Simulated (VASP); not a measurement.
GaN, 2 atoms in the cell. The structure is cubic, space group F-43m (No. 216). The conventional cell has a = 4.563 Å, b = 4.563 Å, c = 4.563 Å, α = 90.00°, β = 90.00°, γ = 90.00°. Within 2.6 Å of Ga (site symmetry -43m) lie 4 N at 1.98 Å. Within 2.6 Å of N (site symmetry -43m) lie 4 Ga at 1.98 Å. 

| Property | Result |
| --- | --- |
| Program | VASP 6.6.1 |
| Task | single point |
| Functional | PBE |
| Potentials or basis | VASP PAW PBE potentials, release 64 (Ga_d, N) |
| Cutoff | 600 eV |
| k mesh | 8 × 8 × 8 |
| Occupations | fermi-dirac, width 0.02 eV |
| Spin | no spin polarisation |
| Dipole correction | no |
| Further INCAR settings | ALGO = Normal; EDIFF = 1e-06; NBANDS = 16 |

Potentials or basis: VASP PAW PBE potentials, release 64 (Ga_d, N).

Launch:

```bash
$ cat potpaw_PBE.64/Ga_d/POTCAR potpaw_PBE.64/N/POTCAR > POTCAR
$ mpirun -np 1 vasp_std > vasp.out
```

Hardware: 1 thread of AMD EPYC (Zen 3), on a shared host.

**Question.** Estimate the wall time of this run.

**Answer.** It took 26 s on 1 thread of AMD EPYC (Zen 3), with other jobs on the host, peak memory 0.13 GiB. Counts: scf iterations 13, k points 29.
